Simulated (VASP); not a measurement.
# BSe (F-43m) in VASP: a series of runs

The runs below take BSe through single point, relaxation of cell and atoms, with PBE.

All numbers are computed with VASP 6.6.1; they aren't measurements. Logs are shortened: lines on timing, memory, paths and dates and some standing lists are left out, and cuts for length are marked.

## (1) The cell of the first run

Symmetry: F-43m, No. 216, cubic system. The conventional cell has a = 4.949 Å, b = 4.949 Å, c = 4.949 Å, α = 90.00°, β = 90.00°, γ = 90.00°. B (site symmetry -43m) has 4 Se at 2.14 Å within 2.8 Å. Within 2.8 Å of Se (site symmetry -43m) lie 4 B at 2.14 Å.

The cell was generated, and may not be a known phase.

## (2) Single point, PBE

INCAR reads:

```
ALGO     = Normal         # electronic algorithm
EDIFF    = 1E-6           # SCF threshold, eV
ENCUT    = 500            # plane-wave cutoff, eV
GGA      = PE             # functional
GGA_COMPAT= F            
ISIF     = 2              # what is computed and relaxed
ISMEAR   = 0              # smearing method
LASPH    = T              # aspherical terms in the spheres
LCHARG   = F              # write CHGCAR
LREAL    = F              # projectors in reciprocal space
LWAVE    = F              # write WAVECAR
NBANDS   = 12             # bands
NELM     = 120            # most SCF steps
PREC     = Accurate       # precision mode
SIGMA    = 0.1            # smearing width, eV
```

KPOINTS reads:

```
k-points
0
Gamma
  6 6 6
```

POSCAR reads:

```
BSe
1.0
    0.0000000000      2.4743323765      2.4743323765
    2.4743323765      0.0000000000      2.4743323765
    2.4743323765      2.4743323765      0.0000000000
B Se
1 1
Direct
    0.0000000000      0.0000000000      0.0000000000
    0.7500000000      0.7500000000      0.7500000000
```

Potentials or basis: VASP PAW PBE potentials, release 64 (B, Se).

Launch:

```
$ cat potpaw_PBE.64/B/POTCAR potpaw_PBE.64/Se/POTCAR > POTCAR
$ mpirun -np 1 vasp_std > vasp.out
```

OUTCAR:

```text
EDIFF = 1E-6
   ENCUT = 500
   GGA = PE
   ISIF = 2
   ISMEAR = 0
   LASPH = T
   LREAL = F
   NELM = 120
   PREC = Accurate

 ion  position               nearest neighbor table
   1  0.000  0.000  0.000-   2 2.14   2 2.14   2 2.14   2 2.14
   2  0.750  0.750  0.750-   1 2.14   1 2.14   1 2.14   1 2.14

  LATTYP: Found a face centered cubic cell.
 ALAT       =     4.9486647530

  Lattice vectors:

 A1 = (   0.0000000000,   2.4743323765,   2.4743323765)
 A2 = (   2.4743323765,   0.0000000000,   2.4743323765)
 A3 = (   2.4743323765,   2.4743323765,   0.0000000000)

Analysis of symmetry for initial positions (statically):
=====================================================================
 Subroutine PRICEL returns:
 Original cell was already a primitive cell.

 Routine SETGRP: Setting up the symmetry group for a
 face centered cubic supercell.

 Subroutine GETGRP returns: Found 24 space group operations
 (whereof 24 operations were pure point group operations)
 out of a pool of 48 trial point group operations.

The static configuration has the point symmetry T_d .

Analysis of symmetry for dynamics (positions and initial velocities):
=====================================================================
 Subroutine PRICEL returns:
 Original cell was already a primitive cell.

 Routine SETGRP: Setting up the symmetry group for a
 face centered cubic supercell.

 Subroutine GETGRP returns: Found 24 space group operations
 (whereof 24 operations were pure point group operations)
 out of a pool of 48 trial point group operations.

The dynamic configuration has the point symmetry T_d .

 Subroutine INISYM returns: Found 24 space group operations
 (whereof 24 operations are pure point group operations),
 and found     1 'primitive' translations

----------------------------------------------------------------------------------------

                                     Primitive cell

  volume of cell :      30.2973

  direct lattice vectors                    reciprocal lattice vectors
     0.000000000  2.474332377  2.474332377    -0.202074711  0.202074711  0.202074711
     2.474332377  0.000000000  2.474332377     0.202074711 -0.202074711  0.202074711
     2.474332377  2.474332377  0.000000000     0.202074711  0.202074711 -0.202074711

  length of vectors
     3.499234405  3.499234405  3.499234405     0.350003666  0.350003666  0.350003666

  position of ions in fractional coordinates (direct lattice)
     0.000000000  0.000000000  0.000000000
     0.750000000  0.750000000  0.750000000

  ion indices of the primitive-cell ions
   primitive index   ion index
                 1           1
                 2           2

----------------------------------------------------------------------------------------

 KPOINTS: k-points

Automatic generation of k-mesh.
 Grid dimensions read from file:
 generate k-points for:    6    6    6

 Generating k-lattice:

  Cartesian coordinates                     Fractional coordinates (reciprocal lattice)
    -0.033679119  0.033679119  0.033679119     0.166666667  0.000000000  0.000000000
     0.033679119 -0.033679119  0.033679119     0.000000000  0.166666667  0.000000000
     0.033679119  0.033679119 -0.033679119     0.000000000  0.000000000  0.166666667

  Length of vectors
     0.058333944  0.058333944  0.058333944

  Shift w.r.t. Gamma in fractional coordinates (k-lattice)
     0.000000000  0.000000000  0.000000000

 Subroutine IBZKPT returns following result:
 ===========================================

 Found     16 irreducible k-points:

 Following reciprocal coordinates:
            Coordinates               Weight
  0.000000  0.000000  0.000000      1.000000
  0.166667  0.000000  0.000000      8.000000
  0.333333  0.000000  0.000000      8.000000
  0.500000  0.000000  0.000000      4.000000
  0.166667  0.166667  0.000000      6.000000
  0.333333  0.166667  0.000000     24.000000
[... 8 lines left out ...]
 -0.333333  0.333333  0.166667     24.000000
 -0.333333  0.500000  0.166667     12.000000
   k-points           NKPTS =     16   k-points in BZ     NKDIM =     16   number of bands    NBANDS=     12
   number of dos      NEDOS =    301   number of ions     NIONS =      2
   total plane-waves  NPLWV =  21952
   dimension x,y,z NGX =    28 NGY =   28 NGZ =   28
   dimension x,y,z NGXF=    56 NGYF=   56 NGZF=   56
   ions per type =               1   1
   NGX,Y,Z   is equivalent  to a cutoff of  13.30, 13.30, 13.30 a.u.
   NGXF,Y,Z  is equivalent  to a cutoff of  26.61, 26.61, 26.61 a.u.
 SYSTEM =  unknown system
   PREC   = accura    normal or accurate (medium, high low for compatibility)
   ISTART =      0    job   : 0-new  1-cont  2-samecut
   ICHARG =      2    charge: 1-file 2-atom 10-const
   ISPIN  =      1    spin polarized calculation?
   LNONCOLLINEAR =      F non collinear calculations
   LSORBIT =      F    spin-orbit coupling
   LASPH  =      T    aspherical Exc in radial PAW
   ENCUT  =  500.0 eV  36.75 Ry    6.06 a.u.   6.38  6.38  6.38*2*pi/ulx,y,z
   NELM   =    120;   NELMIN=  2; NELMDL= -5     # of ELM steps
   EDIFF  = 0.1E-05   stopping-criterion for ELM
   LREAL  =      F    real-space projection
   EDIFFG = 0.1E-04   stopping-criterion for IOM
   NSW    =      0    number of steps for IOM
   IBRION =     -1    ionic relax: 0-MD 1-quasi-New 2-CG
   NFREE  =      0    steps in history (QN), initial steepest desc. (CG)
   ISIF   =      2    stress and relaxation
   ISYM   =      2    0-nonsym 1-usesym 2-fastsym
   POTIM  = 0.5000    time-step for ionic-motion
   TEBEG  =    0.0;   TEEND  =   0.0 temperature during run
   PSTRESS=    0.0 pullay stress
   NELECT =       9.0000    total number of electrons
   NUPDOWN=      -1.0000    fix difference up-down
   EMIN   =  10.00;   EMAX   =-10.00  energy-range for DOS
   EFERMI =   0.00;   METHOD = LEGACY
   ISMEAR =     0;   SIGMA  =   0.10  broadening in eV -4-tet -1-fermi 0-gaus
   EFERMI_NEDOS =   21; number of points for ismear=-14 and -15
   IALGO  =     38    algorithm
   IMIX   =      4    mixing-type and parameters
     AMIX     =   0.40;   BMIX     =  1.00
     AMIX_MAG =   1.60;   BMIX_MAG =  1.00
  volume/ion in A,a.u.               =      15.15       102.23
  Fermi-wavevector in a.u.,A,eV,Ry     =   1.092331  2.064206 16.234298  1.193187
  Thomas-Fermi vector in A             =   2.228594
   LORBIT       =      0    0 simple, 1 ext, 2 COOP (PROOUT), +10 PAW based schemes
   GGA     = PE    functional components
   LHFCALC =     F    Hartree Fock is set to
   AEXX    =    0.0000 exact exchange contribution
   IVDW    =     0    specifies the selected vdW correction
   LEPSILON=     F    determine dielectric tensor
   LRPA    =     F    only Hartree local field effects (RPA)
 non-spin polarized calculation
 Gauss-broadening in eV      SIGMA  =   0.10
  energy-cutoff  :      500.00
  volume of cell :       30.30
 maximum number of plane-waves:       778
 NGX is ok and might be reduce to    28

 number of electron       8.9999999 magnetization

 Free energy of the ion-electron system (eV)
  ---------------------------------------------------
  ext. energy  EPLUGINS =         0.00000000
  ---------------------------------------------------
  free energy    TOTEN  =        -8.44182809 eV

  energy without entropy =       -8.43128789  energy(sigma->0) =       -8.43655799

 E-fermi :   6.9287     XC(G=0): -10.3425

 val. band max:        6.9197376160   @ k =   0.5000   0.1667   0.0000
 cond. band min:       7.1201698422   @ k =  -0.3333   0.1667   0.0000
 fundamental gap:      0.2004322263
 Fermi energy:         6.9286962648

 k-point     1 :       0.0000    0.0000    0.0000
  band No.  band energies     occupation
      1     -11.3100      2.00000
      2       3.4536      2.00000
      3       3.4536      2.00000
      4       3.4536      2.00000
      5       6.2825      2.00000
      6       7.2713      0.00000
      7       7.2713      0.00000
      8       7.2713      0.00000
      9      13.6833      0.00000
     10      16.9886      0.00000
     11      16.9886      0.00000
     12      18.9173      0.00000

 k-point     2 :       0.1667    0.0000    0.0000
  band No.  band energies     occupation
      1     -10.9600      2.00000
      2       0.7831      2.00000
      3       2.9580      2.00000
      4       2.9580      2.00000
      5       6.4975      2.00000
      6       7.9729      0.00000
      7       7.9729      0.00000
      8       9.3032      0.00000
      9      14.7526      0.00000
     10      15.6930      0.00000
     11      15.6930      0.00000
     12      18.0147      0.00000

 k-point     3 :       0.3333    0.0000    0.0000
  band No.  band energies     occupation
      1     -10.0571      2.00000
      2      -2.3353      2.00000
      3       2.2802      2.00000
      4       2.2802      2.00000
      5       6.0256      2.00000
      6       8.7211      0.00000
      7       8.7211      0.00000
      8      12.2791      0.00000
      9      15.2861      0.00000
     10      16.1422      0.00000
     11      16.1422      0.00000
     12      18.7852      0.00000

 k-point     4 :       0.5000    0.0000    0.0000
  band No.  band energies     occupation
      1      -9.4030      2.00000
      2      -3.7722      2.00000
      3       2.0197      2.00000
      4       2.0197      2.00000
      5       5.8306      2.00000
      6       8.8225      0.00000
      7       8.8225      0.00000
      8      13.2920      0.00000
      9      16.6062      0.00000
     10      17.6312      0.00000
     11      18.1097      0.00000
     12      18.1097      0.00000

 k-point     5 :       0.1667    0.1667    0.0000
  band No.  band energies     occupation
      1     -10.8416      2.00000
      2       1.0065      2.00000
      3       2.1954      2.00000
      4       2.1954      2.00000
      5       6.5576      2.00000
      6       8.1857      0.00000
      7       9.1186      0.00000
      8       9.1186      0.00000
      9      13.8481      0.00000
     10      15.3245      0.00000
     11      17.6132      0.00000
     12      20.1028      0.00000
[... 108 lines left out ...]
      1      -8.6419      2.00000
      2      -3.6203      2.00000
      3       0.2402      2.00000
      4       0.2402      2.00000
      5       5.8444      2.00000
      6       6.0480      2.00000
      7      14.0086      0.00000
      8      14.0086      0.00000
      9      16.5649      0.00000
     10      18.4708      0.00000
     11      21.1053      0.00000
     12      21.1053      0.00000

 k-point    14 :       0.5000    0.3333    0.1667
  band No.  band energies     occupation
      1      -9.3432      2.00000
      2      -2.5384      2.00000
      3      -0.3287      2.00000
      4       0.9947      2.00000
      5       7.8696      0.00000
      6       8.6369      0.00000
      7       9.8034      0.00000
      8      12.0076      0.00000
      9      15.4889      0.00000
     10      16.4484      0.00000
     11      19.0190      0.00000
     12      21.6360      0.00000

 k-point    15 :      -0.3333    0.3333    0.1667
  band No.  band energies     occupation
      1      -8.8306      2.00000
      2      -3.2503      2.00000
      3      -0.8468      2.00000
      4       0.5107      2.00000
      5       8.3237      0.00000
      6       8.9459      0.00000
      7      11.2299      0.00000
      8      11.6283      0.00000
      9      14.1355      0.00000
     10      17.6818      0.00000
     11      18.8915      0.00000
     12      20.8620      0.00000

 k-point    16 :      -0.3333    0.5000    0.1667
  band No.  band energies     occupation
      1      -8.6020      2.00000
      2      -3.3563      2.00000
      3      -0.5829      2.00000
      4      -0.3154      2.00000
      5       7.8937      0.00000
      6       8.0765      0.00000
      7      11.8984      0.00000
      8      11.9966      0.00000
      9      15.8769      0.00000
     10      17.4795      0.00000
     11      19.6170      0.00000
     12      21.6222      0.00000

------------------------ aborting loop because EDIFF is reached ----------------------------------------

  FORCE on cell =-STRESS in cart. coord.  units (eV):
  Direction    XX          YY          ZZ          XY          YZ          ZX
  --------------------------------------------------------------------------------------
  -------------------------------------------------------------------------------------
  Total       -0.0192166     -0.0192166     -0.0192166     -0.0000000      0.0000000      0.0000000
  in kB       -1.0162110     -1.0162110     -1.0162110     -0.0000000      0.0000000      0.0000000
  external PRESSURE =      -1.0162110 kB  Pullay stress =       0.0000000 kB

 VOLUME and BASIS-vectors are now :
 -----------------------------------------------------------------------------
  energy-cutoff  :      500.00
  volume of cell :       30.30
      direct lattice vectors                 reciprocal lattice vectors
     0.000000000  2.474332377  2.474332377    -0.202074711  0.202074711  0.202074711
     2.474332377  0.000000000  2.474332377     0.202074711 -0.202074711  0.202074711
     2.474332377  2.474332377  0.000000000     0.202074711  0.202074711 -0.202074711

 POSITION                                       TOTAL-FORCE (eV/Angst)
 -----------------------------------------------------------------------------------
      0.00000      0.00000      0.00000        -0.000000      0.000000     -0.000000
      3.71150      3.71150      3.71150         0.000000     -0.000000      0.000000
 -----------------------------------------------------------------------------------
    total drift:                                0.000000      0.000000      0.000000

  FREE ENERGIE OF THE ION-ELECTRON SYSTEM (eV)
  ---------------------------------------------------
  free  energy   TOTEN  =        -8.4418280938 eV

  energy  without entropy=       -8.4312878867  energy(sigma->0) =       -8.43655799
```

Wall time 11 s (1 thread of Intel Xeon 8259CL, shared host); peak memory 0.15 GiB.

Results:

- Free energy: -8.4418 eV
- Pressure: -0.1 GPa
- Band gap on the k mesh: zero (an odd number of electrons rules out a gap without spin polarisation)

Levels at points of the mesh, in eV from the Fermi level:
| k point | band 2 | band 3 | band 4 | band 5 | band 6 | band 7 | band 8 | band 9 |
| --- | --- | --- | --- | --- | --- | --- | --- | --- |
| (0.00, 0.00, 0.00) | -3.48 | -3.48 | -3.48 | -0.65 | 0.34 | 0.34 | 0.34 | 6.75 |
| (0.50, 0.00, 0.00) | -10.70 | -4.91 | -4.91 | -1.10 | 1.89 | 1.89 | 6.36 | 9.68 |
| (0.50, 0.50, 0.00) | -10.55 | -6.69 | -6.69 | -1.08 | -0.88 | 7.08 | 7.08 | 9.64 |

Caveat: the k points lie up to 0.37 Å⁻¹ apart, too coarse for converged energies and pressures of a metal; an odd number of electrons without spin polarisation forces a metal; a magnetic or distorted state may lie lower.

(Continued in part 2 of 2.)

The gap in the log of VASP goes by the Fermi energy; the results here count the filled bands.